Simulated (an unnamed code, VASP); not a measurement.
## C in VASP and in the unnamed code

File INCAR:

```
  PREC = Accurate
  ENCUT = 520
  EDIFF = 1E-7
  ISMEAR = 0
  SIGMA = 0.05
  LREAL = F
  LASPH = T
  NELM = 60
  ALGO = Normal
  ISIF = 2
  LWAVE = F
  LCHARG = F
  GGA = CA
  NBANDS = 36
```

KPOINTS

```
Automatic mesh
0
Gamma
  10 10 2
```

Contents of POSCAR:

```
C
1.0
    1.7834000000     -1.7834000000      0.0000000000
    1.7834000000      0.0000000000     -1.7834000000
    8.0253000000      6.6877500000      6.6877500000
C
12
Direct
    0.5989500000      0.5989500000      0.2708666667
   -0.0260500000     -0.0260500000      0.1042000000
    0.2239500000      0.2239500000      0.4375333333
    0.4739500000      0.4739500000      0.7708666667
    0.8489500000      0.8489500000      0.6042000000
    0.0989500000      0.0989500000      0.9375333333
    0.5677000000      0.5677000000      0.3958666667
    0.9427000000      0.9427000000      0.2292000000
    0.1927000000      0.1927000000      0.5625333333
    0.4427000000      0.4427000000      0.8958666667
   -0.1823000000     -0.1823000000      0.7292000000
    0.3177000000      0.3177000000      0.0625333333
```

Input for the unnamed code:

```yaml
crystal:
  lattice:
    - [1.7834, -1.7834, 0.0]
    - [1.7834, 0.0, -1.7834]
    - [8.0253, 6.68775, 6.68775]
  atoms:
    - { symbol: C, position: [0.59895, 0.59895, 0.2708666667] }
    - { symbol: C, position: [-0.02605, -0.02605, 0.1042] }
    - { symbol: C, position: [0.22395, 0.22395, 0.4375333333] }
    - { symbol: C, position: [0.47395, 0.47395, 0.7708666667] }
    - { symbol: C, position: [0.84895, 0.84895, 0.6042] }
    - { symbol: C, position: [0.09895, 0.09895, 0.9375333333] }
    - { symbol: C, position: [0.5677, 0.5677, 0.3958666667] }
    - { symbol: C, position: [0.9427, 0.9427, 0.2292] }
    - { symbol: C, position: [0.1927, 0.1927, 0.5625333333] }
    - { symbol: C, position: [0.4427, 0.4427, 0.8958666667] }
    - { symbol: C, position: [-0.1823, -0.1823, 0.7292] }
    - { symbol: C, position: [0.3177, 0.3177, 0.0625333333] }
basis:
  ecutwfc: 420
kpoints:
  mp_grid: { grid: [10, 10, 2] }
hamiltonian:
  xc: lda
scf:
  occupations: { method: gaussian, width: 0.05 }
output:
  forces: true
  stress: true
  eigenvalues: true
```

Alike in both runs: task single point; functional LDA; k mesh 10 × 10 × 2; occupations gaussian, width 0.05 eV; no spin polarisation.

|  | VASP | unnamed code |
| --- | --- | --- |
| version | VASP 6.6.1 | unnamed code |
| potentials or method | VASP PAW LDA potentials, release 64 (C) | scalar-relativistic, plane waves, PAW |
| plane-wave cutoff (eV) | 520 | 420 |
| valence electrons in the cell | 48 | 48 |

The unnamed code gave:

| Item | Value |
| --- | --- |
| gap on the k mesh at the Fermi level (eV) | 0.74 |
| least direct gap on the mesh (eV) | 2.15 |
| pressure (GPa) | -8.6 |
| traceless stress, the component that is largest in VASP (GPa) | -33.10 |
| rms of the force components (eV/Å) | 1.438 |

Estimate VASP's values.

gap on the k mesh at the Fermi level (eV): 0.74; least direct gap on the mesh (eV): 2.15; pressure (GPa): -7.1; traceless stress, the component that is largest in VASP (GPa): -33.05; rms of the force components (eV/Å): 1.432.

LDA's correlation is that of Perdew and Zunger in VASP and of Perdew and Wang (1992) in the unnamed code. Atom by atom the forces differ by 0.008 eV/Å (rms over components).

Run times:

- unnamed code: 2.1 s of wall time on 2 threads of an Intel Xeon 6975P-C (Granite Rapids), started by `dft run input.yaml --threads 2 --pin off --max-ram 5120MiB --backend cpu --events-out ev --progress --plain --runs-dir out`.

Each time is that of a single run on a shared host, so it is rough. A time includes anything else that the run computed. The unnamed code was a development build.
